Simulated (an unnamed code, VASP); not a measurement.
**GaN: VASP beside the unnamed code**

The input POSCAR:

```
GaN
1.0
    3.3000348257      0.0000000000      0.0000000000
   -1.6500174128      2.8579139924      0.0000000000
    0.0000000000      0.0000000000      4.7558746756
Ga N
2 2
Direct
    0.3333333333      0.6666666667      0.2500000000
    0.6666666667      0.3333333333      0.7500000000
    0.6666666667      0.3333333333      0.2500000000
    0.3333333333      0.6666666667      0.7500000000
```

The input INCAR.step1:

```
  ALGO = Normal
  EDIFF = 1E-4
  ENCUT = 520
  GGA = PE
  ISMEAR = 0
  LASPH = T
  LCHARG = F
  LREAL = F
  LWAVE = T
  NBANDS = 26
  NELM = 60
  PREC = Accurate
  SIGMA = 0.01
```

INCAR.step2

```
  ALGO = Normal
  EDIFF = 1E-6
  ENCUT = 520
  ISIF = 2
  ISMEAR = 0
  ISTART = 1
  LASPH = T
  LCHARG = F
  LMIXTAU = T
  LREAL = F
  LWAVE = F
  METAGGA = R2SCAN
  NBANDS = 26
  NELM = 60
  PREC = Accurate
  SIGMA = 0.01
```

Contents of KPOINTS:

```
k-points
0
Gamma
  12 12 6
```

Input for the unnamed code:

```yaml
crystal:
  lattice:
    - [3.3000348257, 0.0, 0.0]
    - [-1.6500174128, 2.8579139924, 0.0]
    - [0.0, 0.0, 4.7558746756]
  atoms:
    - { symbol: Ga, position: [0.3333333333, 0.6666666667, 0.25] }
    - { symbol: Ga, position: [0.6666666667, 0.3333333333, 0.75] }
    - { symbol: "N", position: [0.6666666667, 0.3333333333, 0.25] }
    - { symbol: "N", position: [0.3333333333, 0.6666666667, 0.75] }
kpoints:
  mp_grid: { grid: [12, 12, 6] }
  band_path:
    path:
      - [0.0, 0.0, 0.0]
      - [0.5, 0.0, 0.0]
      - [0.3333333333, 0.3333333333, 0.0]
      - [0.0, 0.0, 0.5]
      - [0.5, 0.0, 0.5]
      - [0.3333333333, 0.3333333333, 0.5]
    npoints: 1
hamiltonian:
  xc: r2scan
scf:
  occupations: { method: fixed }
  n_extra_bands: 5
output:
  forces: true
  stress: true
  eigenvalues: true
```

Alike in both runs: task single point; functional r2SCAN; k mesh 12 × 12 × 6; no spin polarisation.

|  | VASP | unnamed code |
| --- | --- | --- |
| version | VASP 6.6.1 | unnamed code |
| potentials or method | VASP PAW PBE potentials, release 64 (Ga_d, N) | plane waves, PAW |
| plane-wave cutoff (eV) | 520 | 500 |
| occupations | gaussian, width 0.01 eV | fixed |
| valence electrons in the cell | 36 | 36 |

VASP gave:

| Quantity | Value |
| --- | --- |
| gap on the k mesh at the Fermi level (eV) | 1.88 |
| pressure (GPa) | 0.9 |
| traceless stress, the component that is largest in VASP (GPa) | -1.02 |

Q: Which values does the unnamed code return?

A: gap on the k mesh at the Fermi level (eV): 1.87; pressure (GPa): 0.0; traceless stress, the component that is largest in VASP (GPa): -0.01.

VASP's potentials were made for PBE, not for r2SCAN.

Time and hardware:

|  | VASP | unnamed code |
| --- | --- | --- |
| wall time | not given | 11 s |
| run on | 1 core | 2 threads |
| processor | Intel Xeon Platinum 8375C (Ice Lake) | Arm Neoverse N1 |
| launch command | `mpirun -np 1 vasp_std > vasp.out` | `dft run input.yaml --threads 2 --pin off --max-ram 2211MiB --backend cpu --events-out ev --progress --plain --runs-dir out` |

Each run was timed once on a shared host, so it is rough. A run may also have computed things that aren't shown. The unnamed code was a development build.
